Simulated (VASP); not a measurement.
# Sr (P6_3/mmc) in VASP: single point with r2SCAN

Aim: the single point of Sr with r2SCAN.

Everything below comes from runs of VASP 6.6.1. Logs are shortened: lines on timing, memory, paths and dates and some standing lists are left out, and cuts for length are marked.

**1. The cell of the first run**

It takes space group P6_3/mmc (No. 194, hexagonal). Conventional cell: a = 4.301 Å, b = 4.301 Å, c = 14.185 Å, α = 90.00°, β = 90.00°, γ = 120.00°. Within 5.6 Å of Sr (site symmetry -3m) lie 12 Sr at 4.30 to 4.33 Å. Sr (site symmetry -6m2) has 12 Sr at 4.30 to 4.33 Å within 5.6 Å.

This isn't the form of Sr at room conditions, which is fcc.

**2. Single point, r2SCAN**

Input file POSCAR:

```
Sr
1.0
    4.3012039437      0.0000000000      0.0000000000
   -2.1506019719      3.7249518821      0.0000000000
    0.0000000000      0.0000000000     14.1848241900
Sr
4
Direct
    0.0000000000      0.0000000000      0.0000000000
    0.3333333300      0.6666666700      0.2500000000
    0.0000000000      0.0000000000      0.5000000000
    0.6666666700      0.3333333300      0.7500000000
```

Input file INCAR.step1:

```
PREC = Accurate
ENCUT = 550
ISMEAR = 0
SIGMA = 0.1
LREAL = F
LASPH = T
NELM = 120
NBANDS = 28
GGA = PE
ALGO = Normal
EDIFF = 1E-5
LWAVE = T
LCHARG = F
GGA_COMPAT = F
```

Input file INCAR.step2:

```
PREC = Accurate
ENCUT = 550
EDIFF = 1E-6
ISMEAR = 0
SIGMA = 0.1
LREAL = F
LASPH = T
NELM = 120
ALGO = Normal
ISIF = 2
LWAVE = F
LCHARG = T
METAGGA = R2SCAN
LMIXTAU = T
LELF = T
LVHAR = T
NBANDS = 28
ISTART = 1
GGA_COMPAT = F
```

Input file KPOINTS:

```
Automatic mesh
0
Gamma
  6 6 2
```

Potentials or basis: VASP PAW PBE potentials, release 64 (Sr_sv).

Launch:

```console
$ cat potpaw_PBE.64/Sr_sv/POTCAR > POTCAR
$ cp INCAR.step1 INCAR
$ mpirun -np 1 vasp_std > vasp.out
$ cp INCAR.step2 INCAR
$ mpirun -np 1 vasp_std > vasp.out
```

OUTCAR:

```text
PREC = Accurate
   ENCUT = 550
   EDIFF = 1E-6
   ISMEAR = 0
   LREAL = F
   LASPH = T
   NELM = 120
   ISIF = 2
   METAGGA = R2SCAN
   ISTART = 1

 ion  position               nearest neighbor table
   1  0.000  0.000  0.000-   2 4.33   4 4.33   4 4.33   2 4.33   4 4.33   2 4.33
   2  0.333  0.667  0.250-   1 4.33   3 4.33   1 4.33   3 4.33   1 4.33   3 4.33
   3  0.000  0.000  0.500-   2 4.33   4 4.33   4 4.33   2 4.33   4 4.33   2 4.33
   4  0.667  0.333  0.750-   1 4.33   3 4.33   1 4.33   3 4.33   1 4.33   3 4.33

  LATTYP: Found a hexagonal cell.
 ALAT       =     4.3012039437
 C/A-ratio  =     3.2978729620

  Lattice vectors:

 A1 = (   4.3012039437,   0.0000000000,   0.0000000000)
 A2 = (  -2.1506019719,   3.7249518821,   0.0000000000)
 A3 = (   0.0000000000,   0.0000000000,  14.1848241900)

Analysis of symmetry for initial positions (statically):
=====================================================================
 Subroutine PRICEL returns:
 Original cell was already a primitive cell.

 Routine SETGRP: Setting up the symmetry group for a
 hexagonal supercell.

 Subroutine GETGRP returns: Found 24 space group operations
 (whereof 12 operations were pure point group operations)
 out of a pool of 24 trial point group operations.

The static configuration has the point symmetry D_3d.
 The point group associated with its full space group is D_6h.

Analysis of symmetry for dynamics (positions and initial velocities):
=====================================================================
 Subroutine PRICEL returns:
 Original cell was already a primitive cell.

 Routine SETGRP: Setting up the symmetry group for a
 hexagonal supercell.

 Subroutine GETGRP returns: Found 24 space group operations
 (whereof 12 operations were pure point group operations)
 out of a pool of 24 trial point group operations.

The dynamic configuration has the point symmetry D_3d.
 The point group associated with its full space group is D_6h.

 Subroutine INISYM returns: Found 24 space group operations
 (whereof 12 operations are pure point group operations),
 and found     1 'primitive' translations

----------------------------------------------------------------------------------------

                                     Primitive cell

  volume of cell :     227.2661

  direct lattice vectors                    reciprocal lattice vectors
     4.301203944  0.000000000  0.000000000     0.232493045  0.134229922  0.000000000
    -2.150601972  3.724951882  0.000000000     0.000000000  0.268459844  0.000000000
     0.000000000  0.000000000 14.184824190     0.000000000  0.000000000  0.070497878

  length of vectors
     4.301203944  4.301203944 14.184824190     0.268459844  0.268459844  0.070497878

  position of ions in fractional coordinates (direct lattice)
     0.000000000  0.000000000  0.000000000
     0.333333330  0.666666670  0.250000000
     0.000000000  0.000000000  0.500000000
     0.666666670  0.333333330  0.750000000

  ion indices of the primitive-cell ions
   primitive index   ion index
                 1           1
                 2           2
                 3           3
                 4           4

----------------------------------------------------------------------------------------

 KPOINTS: Automatic mesh

Automatic generation of k-mesh.
 Grid dimensions read from file:
 generate k-points for:    6    6    2

 Generating k-lattice:

  Cartesian coordinates                     Fractional coordinates (reciprocal lattice)
     0.038748841  0.022371654  0.000000000     0.166666667  0.000000000  0.000000000
     0.000000000  0.044743307  0.000000000     0.000000000  0.166666667  0.000000000
     0.000000000  0.000000000  0.035248939     0.000000000  0.000000000  0.500000000

  Length of vectors
     0.044743307  0.044743307  0.035248939

  Shift w.r.t. Gamma in fractional coordinates (k-lattice)
     0.000000000  0.000000000  0.000000000

 Subroutine IBZKPT returns following result:
 ===========================================

 Found     14 irreducible k-points:

 Following reciprocal coordinates:
            Coordinates               Weight
  0.000000  0.000000  0.000000      1.000000
  0.166667  0.000000  0.000000      6.000000
  0.333333  0.000000  0.000000      6.000000
  0.500000  0.000000  0.000000      3.000000
  0.166667  0.166667  0.000000      6.000000
  0.333333  0.166667  0.000000     12.000000
  0.333333  0.333333  0.000000      2.000000
  0.000000  0.000000  0.500000      1.000000
  0.166667  0.000000  0.500000      6.000000
  0.333333  0.000000  0.500000      6.000000
  0.500000  0.000000  0.500000      3.000000
  0.166667  0.166667  0.500000      6.000000
  0.333333  0.166667  0.500000     12.000000
  0.333333  0.333333  0.500000      2.000000
   k-points           NKPTS =     14   k-points in BZ     NKDIM =     14   number of bands    NBANDS=     28
   number of dos      NEDOS =    301   number of ions     NIONS =      4
   total plane-waves  NPLWV = 139968
   dimension x,y,z NGX =    36 NGY =   36 NGZ =  108
   dimension x,y,z NGXF=    72 NGYF=   72 NGZF=  216
   ions per type =               4
   NGX,Y,Z   is equivalent  to a cutoff of  13.91, 13.91, 12.66 a.u.
   NGXF,Y,Z  is equivalent  to a cutoff of  27.83, 27.83, 25.32 a.u.
 SYSTEM =  unknown system
   PREC   = accura    normal or accurate (medium, high low for compatibility)
   ISTART =      1    job   : 0-new  1-cont  2-samecut
   ICHARG =      0    charge: 1-file 2-atom 10-const
   ISPIN  =      1    spin polarized calculation?
   LNONCOLLINEAR =      F non collinear calculations
   LSORBIT =      F    spin-orbit coupling
   LASPH  =      T    aspherical Exc in radial PAW
   ENCUT  =  550.0 eV  40.42 Ry    6.36 a.u.   8.22  8.22 27.12*2*pi/ulx,y,z
   NELM   =    120;   NELMIN=  2; NELMDL=  0     # of ELM steps
   EDIFF  = 0.1E-05   stopping-criterion for ELM
   LREAL  =      F    real-space projection
   EDIFFG = 0.1E-04   stopping-criterion for IOM
   NSW    =      0    number of steps for IOM
   IBRION =     -1    ionic relax: 0-MD 1-quasi-New 2-CG
   NFREE  =      0    steps in history (QN), initial steepest desc. (CG)
   ISIF   =      2    stress and relaxation
   ISYM   =      2    0-nonsym 1-usesym 2-fastsym
   POTIM  = 0.5000    time-step for ionic-motion
   TEBEG  =    0.0;   TEEND  =   0.0 temperature during run
   PSTRESS=    0.0 pullay stress
   NELECT =      40.0000    total number of electrons
   NUPDOWN=      -1.0000    fix difference up-down
   EMIN   =  10.00;   EMAX   =-10.00  energy-range for DOS
   EFERMI =   0.00;   METHOD = LEGACY
   ISMEAR =     0;   SIGMA  =   0.10  broadening in eV -4-tet -1-fermi 0-gaus
   EFERMI_NEDOS =   21; number of points for ismear=-14 and -15
   IALGO  =     38    algorithm
   IMIX   =      4    mixing-type and parameters
     AMIX     =   0.40;   BMIX     =  1.00
     AMIX_MAG =   1.60;   BMIX_MAG =  1.00
  volume/ion in A,a.u.               =      56.82       383.42
  Fermi-wavevector in a.u.,A,eV,Ry     =   0.917452  1.733733 11.452267  0.841718
  Thomas-Fermi vector in A             =   2.042422
   LORBIT       =      0    0 simple, 1 ext, 2 COOP (PROOUT), +10 PAW based schemes
   METAGGA = R2SCAN    functional components
   LHFCALC =     F    Hartree Fock is set to
   AEXX    =    0.0000 exact exchange contribution
   IVDW    =     0    specifies the selected vdW correction
   LEPSILON=     F    determine dielectric tensor
   LRPA    =     F    only Hartree local field effects (RPA)
 non-spin polarized calculation
 Gauss-broadening in eV      SIGMA  =   0.10
  energy-cutoff  :      550.00
  volume of cell :      227.27
 maximum number of plane-waves:      6709
 NGX is ok and might be reduce to    36

 number of electron      40.0000001 magnetization

 Free energy of the ion-electron system (eV)
  ---------------------------------------------------
  ext. energy  EPLUGINS =         0.00000000
  ---------------------------------------------------
  free energy    TOTEN  =       -60.35262026 eV

  energy without entropy =      -60.31439867  energy(sigma->0) =      -60.33350946

 E-fermi :   1.5050     XC(G=0):  -7.6891

 val. band max:        1.5030581951   @ k =   0.1667   0.1667   0.0000
 cond. band min:       1.5213736460   @ k =   0.5000   0.0000   0.0000
 fundamental gap:      0.0183154509
 Fermi energy:         1.5049865680

 k-point     1 :       0.0000    0.0000    0.0000
  band No.  band energies     occupation
      1     -36.5877      2.00000
      2     -36.5825      2.00000
      3     -36.5801      2.00000
      4     -36.5749      2.00000
      5     -18.0203      2.00000
      6     -17.9348      2.00000
[... 20 lines left out ...]
     27       4.0957      0.00000
     28       4.0957      0.00000

 k-point     2 :       0.1667    0.0000    0.0000
  band No.  band energies     occupation
      1     -36.5847      2.00000
      2     -36.5803      2.00000
      3     -36.5778      2.00000
      4     -36.5734      2.00000
      5     -18.0047      2.00000
      6     -17.9443      2.00000
[... 20 lines left out ...]
     27       4.0922      0.00000
     28       4.3307      0.00000

 k-point     3 :       0.3333    0.0000    0.0000
  band No.  band energies     occupation
      1     -36.5783      2.00000
      2     -36.5757      2.00000
      3     -36.5733      2.00000
      4     -36.5707      2.00000
      5     -18.0010      2.00000
      6     -17.9996      2.00000
[... 20 lines left out ...]
     27       3.5262      0.00000
     28       3.8012      0.00000

 k-point     4 :       0.5000    0.0000    0.0000
  band No.  band energies     occupation
      1     -36.5746      2.00000
      2     -36.5735      2.00000
      3     -36.5710      2.00000
      4     -36.5698      2.00000
      5     -18.0358      2.00000
      6     -18.0306      2.00000
[... 268 lines left out ...]
     27       3.6819      0.00000
     28       3.6819      0.00000

 k-point    13 :       0.3333    0.1667    0.5000
  band No.  band energies     occupation
      1     -36.5742      2.00000
      2     -36.5742      2.00000
      3     -36.5703      2.00000
      4     -36.5703      2.00000
      5     -18.0098      2.00000
      6     -18.0098      2.00000
[... 20 lines left out ...]
     27       3.2287      0.00000
     28       3.2287      0.00000

 k-point    14 :       0.3333    0.3333    0.5000
  band No.  band energies     occupation
      1     -36.5723      2.00000
      2     -36.5723      2.00000
      3     -36.5699      2.00000
      4     -36.5699      2.00000
      5     -17.9941      2.00000
      6     -17.9941      2.00000
[... 20 lines left out ...]
     27       2.5810      0.00000
     28       2.5810      0.00000

------------------------ aborting loop because EDIFF is reached ----------------------------------------

  FORCE on cell =-STRESS in cart. coord.  units (eV):
  Direction    XX          YY          ZZ          XY          YZ          ZX
  --------------------------------------------------------------------------------------
  -------------------------------------------------------------------------------------
  Total       -0.0380469     -0.0380469      0.3390010      0.0000000     -0.0000000     -0.0000000
  in kB       -0.2682225     -0.2682225      2.3898843      0.0000000     -0.0000000     -0.0000000
  external PRESSURE =       0.6178131 kB  Pullay stress =       0.0000000 kB

 VOLUME and BASIS-vectors are now :
 -----------------------------------------------------------------------------
  energy-cutoff  :      550.00
  volume of cell :      227.27
      direct lattice vectors                 reciprocal lattice vectors
     4.301203944  0.000000000  0.000000000     0.232493045  0.134229922  0.000000000
    -2.150601972  3.724951882  0.000000000     0.000000000  0.268459844  0.000000000
     0.000000000  0.000000000 14.184824190     0.000000000  0.000000000  0.070497878

 POSITION                                       TOTAL-FORCE (eV/Angst)
 -----------------------------------------------------------------------------------
      0.00000      0.00000      0.00000        -0.000000      0.000000      0.000000
     -0.00000      2.48330      3.54621        -0.000000     -0.000000      0.000000
      0.00000      0.00000      7.09241        -0.000000      0.000000      0.000000
      2.15060      1.24165     10.63862         0.000000      0.000000     -0.000000
 -----------------------------------------------------------------------------------
    total drift:                                0.000000      0.000000     -0.000000

  FREE ENERGIE OF THE ION-ELECTRON SYSTEM (eV)
  ---------------------------------------------------
  free  energy   TOTEN  =       -60.3526202603 eV

  energy  without entropy=      -60.3143986669  energy(sigma->0) =      -60.33350946
```

It took 6 min on 1 thread of Intel Xeon (Emerald Rapids), shared host; peak memory 0.42 GiB.

What came out:

| Quantity | Value |
| --- | --- |
| Free energy | -60.3526 eV |
| Pressure | 0.1 GPa |
| Band gap on the k mesh | zero (bands 20 and 21 overlap by 0.31 eV) |

Stress tensor (GPa, compression positive):
```
-0.03  0.00  0.00
 0.00 -0.03  0.00
 0.00  0.00  0.24
```

Caveat: the PAW data sets were made with another functional, which shifts forces and pressure a little.
